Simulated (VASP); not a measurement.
# Zr in VASP: single point with PBE+D3(BJ)

Aim: the single point of Zr with PBE+D3(BJ).

Program: VASP 6.6.1. These are calculated values, not measurements. Logs are shortened: lines on timing, memory, paths and dates and some standing lists are left out, and cuts for length are marked.

### Step 1. The cell of the first run

The cell holds a slab with vacuum, 4 atoms: a = 3.232 Å, b = 3.232 Å, c = 21.721 Å, α = 90.00°, β = 90.00°, γ = 120.00°.

### Step 2. Single point, PBE+D3(BJ)

Input file INCAR:

```
PREC = Accurate ; ENCUT = 400
EDIFF = 1E-6 ; ISMEAR = 0
SIGMA = 0.1 ; LREAL = F
LASPH = T ; NELM = 120
ALGO = Normal ; ISIF = 2
LWAVE = F ; LCHARG = F
LDIPOL = T ; IDIPOL = 3
DIPOL = 0.5 0.5 0.500 ; GGA = PE
IVDW = 12 ; NBANDS = 32
GGA_COMPAT = F ; NELMDL = -8
```

Input file KPOINTS:

```
regular mesh
0
Gamma
  6 6 1
```

Input file POSCAR:

```
Zr
1.0
    3.2320000000      0.0000000000      0.0000000000
   -1.6160000000      2.7989941000      0.0000000000
    0.0000000000      0.0000000000     21.7205000000
Zr
4
Direct
    0.3333333300      0.6666666700      0.3222761907
    0.6666666700      0.3333333300      0.4407587302
    0.3333333300      0.6666666700      0.5592412698
    0.6666666700      0.3333333300      0.6777238093
```

Potentials or basis: VASP PAW PBE potentials, release 64 (Zr_sv).

Launch:

```sh
> cat potpaw_PBE.64/Zr_sv/POTCAR > POTCAR
> mpirun -np 1 vasp_std > vasp.out
```

OUTCAR:

```text
PREC = Accurate
   ENCUT = 400
   EDIFF = 1E-6
   ISMEAR = 0
   LREAL = F
   LASPH = T
   NELM = 120
   ISIF = 2
   GGA = PE
   IVDW = 12
   NELMDL = -8
 IVDW          = 12

 ion  position               nearest neighbor table
   1  0.333  0.667  0.322-   2 3.18   2 3.18   2 3.18
   2  0.667  0.333  0.441-   1 3.18   1 3.18   3 3.18   3 3.18   1 3.18   3 3.18
   3  0.333  0.667  0.559-   4 3.18   4 3.18   2 3.18   2 3.18   4 3.18   2 3.18
   4  0.667  0.333  0.678-   3 3.18   3 3.18   3 3.18

  LATTYP: Found a hexagonal cell.
 ALAT       =     3.2320000000
 C/A-ratio  =     6.7204517327

  Lattice vectors:

 A1 = (   3.2320000000,   0.0000000000,   0.0000000000)
 A2 = (  -1.6160000000,   2.7989941000,   0.0000000000)
 A3 = (   0.0000000000,   0.0000000000,  21.7205000000)

Analysis of symmetry for initial positions (statically):
=====================================================================
 Subroutine PRICEL returns:
 Original cell was already a primitive cell.

 Routine SETGRP: Setting up the symmetry group for a
 hexagonal supercell.

 Subroutine GETGRP returns: Found 12 space group operations
 (whereof 12 operations were pure point group operations)
 out of a pool of 24 trial point group operations.

The static configuration has the point symmetry D_3d.

Analysis of symmetry for dynamics (positions and initial velocities):
=====================================================================
 Subroutine PRICEL returns:
 Original cell was already a primitive cell.

 Routine SETGRP: Setting up the symmetry group for a
 hexagonal supercell.

 Subroutine GETGRP returns: Found 12 space group operations
 (whereof 12 operations were pure point group operations)
 out of a pool of 24 trial point group operations.

The dynamic configuration has the point symmetry D_3d.

 Subroutine INISYM returns: Found 12 space group operations
 (whereof 12 operations are pure point group operations),
 and found     1 'primitive' translations

----------------------------------------------------------------------------------------

                                     Primitive cell

  volume of cell :     196.4912

  direct lattice vectors                    reciprocal lattice vectors
     3.232000000  0.000000000  0.000000000     0.309405941  0.178635603  0.000000000
    -1.616000000  2.798994100  0.000000000     0.000000000  0.357271207  0.000000000
     0.000000000  0.000000000 21.720500000     0.000000000  0.000000000  0.046039456

  length of vectors
     3.232000000  3.231999996 21.720500000     0.357271206  0.357271207  0.046039456

  position of ions in fractional coordinates (direct lattice)
     0.333333330  0.666666670  0.322276191
     0.666666670  0.333333330  0.440758730
     0.333333330  0.666666670  0.559241270
     0.666666670  0.333333330  0.677723809

  ion indices of the primitive-cell ions
   primitive index   ion index
                 1           1
                 2           2
                 3           3
                 4           4

----------------------------------------------------------------------------------------

 KPOINTS: regular mesh

Automatic generation of k-mesh.
 Grid dimensions read from file:
 generate k-points for:    6    6    1

 Generating k-lattice:

  Cartesian coordinates                     Fractional coordinates (reciprocal lattice)
     0.051567657  0.029772601  0.000000000     0.166666667 -0.000000000  0.000000000
     0.000000000  0.059545201  0.000000000     0.000000000  0.166666667  0.000000000
     0.000000000  0.000000000  0.046039456     0.000000000  0.000000000  1.000000000

  Length of vectors
     0.059545201  0.059545201  0.046039456

  Shift w.r.t. Gamma in fractional coordinates (k-lattice)
     0.000000000  0.000000000  0.000000000

 Subroutine IBZKPT returns following result:
 ===========================================

 Found      7 irreducible k-points:

 Following reciprocal coordinates:
            Coordinates               Weight
  0.000000  0.000000  0.000000      1.000000
  0.166667  0.000000  0.000000      6.000000
  0.333333  0.000000  0.000000      6.000000
  0.500000  0.000000  0.000000      3.000000
  0.166667  0.166667  0.000000      6.000000
  0.333333  0.166667  0.000000     12.000000
  0.333333  0.333333  0.000000      2.000000
   k-points           NKPTS =      7   k-points in BZ     NKDIM =      7   number of bands    NBANDS=     32
   number of dos      NEDOS =    301   number of ions     NIONS =      4
   total plane-waves  NPLWV =  82944
   dimension x,y,z NGX =    24 NGY =   24 NGZ =  144
   dimension x,y,z NGXF=    48 NGYF=   48 NGZF=  288
   ions per type =               4
   NGX,Y,Z   is equivalent  to a cutoff of  12.34, 12.34, 11.02 a.u.
   NGXF,Y,Z  is equivalent  to a cutoff of  24.69, 24.69, 22.04 a.u.
 SYSTEM =  unknown system
   PREC   = accura    normal or accurate (medium, high low for compatibility)
   ISTART =      0    job   : 0-new  1-cont  2-samecut
   ICHARG =      2    charge: 1-file 2-atom 10-const
   ISPIN  =      1    spin polarized calculation?
   LNONCOLLINEAR =      F non collinear calculations
   LSORBIT =      F    spin-orbit coupling
   LASPH  =      T    aspherical Exc in radial PAW
   ENCUT  =  400.0 eV  29.40 Ry    5.42 a.u.   5.27  5.27 35.42*2*pi/ulx,y,z
   NELM   =    120;   NELMIN=  2; NELMDL= -8     # of ELM steps
   EDIFF  = 0.1E-05   stopping-criterion for ELM
   LREAL  =      F    real-space projection
   EDIFFG = 0.1E-04   stopping-criterion for IOM
   NSW    =      0    number of steps for IOM
   IBRION =     -1    ionic relax: 0-MD 1-quasi-New 2-CG
   NFREE  =      0    steps in history (QN), initial steepest desc. (CG)
   ISIF   =      2    stress and relaxation
   ISYM   =      2    0-nonsym 1-usesym 2-fastsym
   POTIM  = 0.5000    time-step for ionic-motion
   TEBEG  =    0.0;   TEEND  =   0.0 temperature during run
   PSTRESS=    0.0 pullay stress
   NELECT =      48.0000    total number of electrons
   NUPDOWN=      -1.0000    fix difference up-down
   EMIN   =  10.00;   EMAX   =-10.00  energy-range for DOS
   EFERMI =   0.00;   METHOD = LEGACY
   ISMEAR =     0;   SIGMA  =   0.10  broadening in eV -4-tet -1-fermi 0-gaus
   EFERMI_NEDOS =   21; number of points for ismear=-14 and -15
   IALGO  =     38    algorithm
   IMIX   =      4    mixing-type and parameters
     AMIX     =   0.40;   BMIX     =  1.00
     AMIX_MAG =   1.60;   BMIX_MAG =  1.00
  volume/ion in A,a.u.               =      49.12       331.50
  Fermi-wavevector in a.u.,A,eV,Ry     =   1.023389  1.933925 14.249730  1.047326
  Thomas-Fermi vector in A             =   2.157120
   LORBIT       =      0    0 simple, 1 ext, 2 COOP (PROOUT), +10 PAW based schemes
   GGA     = PE    functional components
   LHFCALC =     F    Hartree Fock is set to
   AEXX    =    0.0000 exact exchange contribution
   IVDW    =    12    specifies the selected vdW correction
   LEPSILON=     F    determine dielectric tensor
   LRPA    =     F    only Hartree local field effects (RPA)
 non-spin polarized calculation
 Gauss-broadening in eV      SIGMA  =   0.10
  energy-cutoff  :      400.00
  volume of cell :      196.49
 maximum number of plane-waves:      3593
 NGX is ok and might be reduce to    24

 dipolmoment           0.000000      0.000000     -0.000000 electrons x Angstroem

 number of electron      48.0000002 magnetization

 dipolmoment           0.000000      0.000000      0.000000 electrons x Angstroem

 Free energy of the ion-electron system (eV)
  ---------------------------------------------------
  ext. energy  EPLUGINS =         0.00000000
  ---------------------------------------------------
  free energy    TOTEN  =       -32.15792383 eV

  energy without entropy =      -32.09977505  energy(sigma->0) =      -32.12884944

 E-fermi :   2.2210     XC(G=0):  -6.1917

 val. band max:        2.2085706523   @ k =   0.3333   0.0000   0.0000
 cond. band min:       2.2266915798   @ k =   0.3333   0.1667   0.0000
 fundamental gap:      0.0181209275
 Fermi energy:         2.2210214347

 k-point     1 :       0.0000    0.0000    0.0000
  band No.  band energies     occupation
      1     -46.8507      2.00000
      2     -46.8501      2.00000
      3     -46.4805      2.00000
      4     -46.4036      2.00000
      5     -25.1159      2.00000
      6     -25.0245      2.00000
[... 24 lines left out ...]
     31       3.1879      0.00000
     32       3.5880      0.00000

 k-point     2 :       0.1667    0.0000    0.0000
  band No.  band energies     occupation
      1     -46.8293      2.00000
      2     -46.8289      2.00000
      3     -46.4559      2.00000
      4     -46.3879      2.00000
      5     -25.0602      2.00000
      6     -24.9986      2.00000
[... 24 lines left out ...]
     31       3.6191      0.00000
     32       3.7991      0.00000

 k-point     3 :       0.3333    0.0000    0.0000
  band No.  band energies     occupation
      1     -46.7862      2.00000
      2     -46.7861      2.00000
      3     -46.4037      2.00000
      4     -46.3591      2.00000
      5     -25.0377      2.00000
      6     -25.0162      2.00000
[... 24 lines left out ...]
     31       4.7393      0.00000
     32       4.7617      0.00000

 k-point     4 :       0.5000    0.0000    0.0000
  band No.  band energies     occupation
      1     -46.7645      2.00000
      2     -46.7645      2.00000
      3     -46.3736      2.00000
      4     -46.3483      2.00000
      5     -25.1850      2.00000
      6     -25.1699      2.00000
[... 24 lines left out ...]
     31       5.2252      0.00000
     32       5.3925      0.00000

 k-point     5 :       0.1667    0.1667    0.0000
  band No.  band energies     occupation
      1     -46.7970      2.00000
      2     -46.7968      2.00000
      3     -46.4173      2.00000
      4     -46.3657      2.00000
      5     -24.9882      2.00000
      6     -24.9746      2.00000
[... 24 lines left out ...]
     31       4.0530      0.00000
     32       4.1581      0.00000

 k-point     6 :       0.3333    0.1667    0.0000
  band No.  band energies     occupation
      1     -46.7645      2.00000
      2     -46.7645      2.00000
      3     -46.3738      2.00000
      4     -46.3481      2.00000
      5     -25.0994      2.00000
      6     -25.0881      2.00000
[... 24 lines left out ...]
     31       4.6109      0.00000
     32       5.1397      0.00000

 k-point     7 :       0.3333    0.3333    0.0000
  band No.  band energies     occupation
      1     -46.7537      2.00000
      2     -46.7537      2.00000
      3     -46.3507      2.00000
      4     -46.3507      2.00000
      5     -24.9909      2.00000
      6     -24.9909      2.00000
[... 24 lines left out ...]
     31       4.5297      0.00000
     32       5.4934      0.00000

------------------------ aborting loop because EDIFF is reached ----------------------------------------

 vacuum level on the upper side and lower side of the slab       (xc-potential included)        -0.261        -0.261

 Edisp (eV)   -1.58100

 E8    (eV) :    -0.8354

  FORCE on cell =-STRESS in cart. coord.  units (eV):
  Direction    XX          YY          ZZ          XY          YZ          ZX
  --------------------------------------------------------------------------------------
  -------------------------------------------------------------------------------------
  Total      -4.40850    -4.40850    -2.61968     0.00000     0.00000    -0.00000
  in kB     -35.94667   -35.94667   -21.36074     0.00000     0.00000    -0.00000
  external pressure =      -31.08 kB  Pullay stress =        0.00 kB

 VOLUME and BASIS-vectors are now :
 -----------------------------------------------------------------------------
  energy-cutoff  :      400.00
  volume of cell :      196.49
      direct lattice vectors                 reciprocal lattice vectors
     3.232000000  0.000000000  0.000000000     0.309405941  0.178635603  0.000000000
    -1.616000000  2.798994100  0.000000000     0.000000000  0.357271207  0.000000000
     0.000000000  0.000000000 21.720500000     0.000000000  0.000000000  0.046039456

 POSITION                                       TOTAL-FORCE (eV/Angst)
 -----------------------------------------------------------------------------------
     -0.00000      1.86600      7.00000        -0.000000      0.000000      0.491607
      1.61600      0.93300      9.57350        -0.000000     -0.000000     -0.527643
     -0.00000      1.86600     12.14700        -0.000000      0.000000      0.527643
      1.61600      0.93300     14.72050         0.000000      0.000000     -0.491607
 -----------------------------------------------------------------------------------
    total drift:                                0.000000      0.000000      0.000000

  FREE ENERGIE OF THE ION-ELECTRON SYSTEM (eV)
  ---------------------------------------------------
  free  energy   TOTEN  =       -33.7389237128 eV

  energy  without entropy=      -33.6807749267  energy(sigma->0) =      -33.70984932

 vacuum level on the upper side and lower side of the slab         6.158         6.158
```

Wall time 91 s (1 thread of Intel Xeon (Emerald Rapids), shared host); peak memory 0.26 GiB.

What came out:

| Item | Value |
| --- | --- |
| Free energy | -33.7389 eV |
| Largest force | 0.528 eV/Å |
| Band gap on the k mesh | zero (bands 24 and 25 overlap by 1.25 eV) |
| Dispersion energy per atom | -0.395 eV |

Forces in eV/Å, atoms in the order of the input:
```
Zr   0.000  0.000  0.492
Zr   0.000  0.000 -0.528
Zr   0.000  0.000  0.528
Zr   0.000  0.000 -0.492
```

Caveat: the k points lie up to 0.37 Å⁻¹ apart, too coarse for converged energies and pressures of a metal; three body term missing.
